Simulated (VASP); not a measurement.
A run of VASP 6.6.1 is set up as follows.

The input INCAR:

```
PREC = Accurate
ENCUT = 410
EDIFF = 1E-6
ISMEAR = 0
SIGMA = 0.05
LREAL = False
LASPH = True
NELM = 200
ALGO = Normal
ISIF = 2
LWAVE = False
LCHARG = False
ISPIN = 2
MAGMOM = 0 0 1
LORBIT = 11
LDIPOL = True
IDIPOL = 3
DIPOL = 0.5 0.5 0.300
GGA = PE
IVDW = 12
NBANDS = 26
GGA_COMPAT = False
NELMDL = -8
```

Contents of KPOINTS:

```
Automatic mesh
0
Gamma
  6 6 1
```

POSCAR

```
SnGeH
1.0
    4.3384064002      0.0000000000      0.0000000000
   -2.1692032001      3.7571701546      0.0000000000
    0.0000000000      0.0000000000     16.2770937328
Ge Sn H
1 1 1
Direct
    0.3333333333      0.6666666667      0.2934856683
    0.6666666667      0.3333333333      0.2457441154
    0.5555555556      1.5555555556      0.3611171416
```

Potentials or basis: VASP PAW PBE potentials, release 64 (Ge_d, Sn_d, H).

Run with:

```console
$ cat potpaw_PBE.64/Ge_d/POTCAR potpaw_PBE.64/Sn_d/POTCAR potpaw_PBE.64/H/POTCAR > POTCAR
$ mpirun -np 1 vasp_std > vasp.out
```

Problem. Estimate the largest force.

Solution. 1.053 eV/Å.

Problem. Predict the dispersion energy per atom.

Solution. -0.110 eV.

Problem. Estimate the net moment.

Solution. 0.00 μB per cell.

Forces on the atoms (eV/Å):
```
Ge   0.059  0.338  0.782
Sn   0.511 -0.486 -0.782
H   -0.570  0.147  0.000
```

Cost: the PBE+D3(BJ) single point behind this (3 atoms in its input) took 12 min of wall time on one MPI rank of virtual AMD Turin. The host was shared with other jobs.
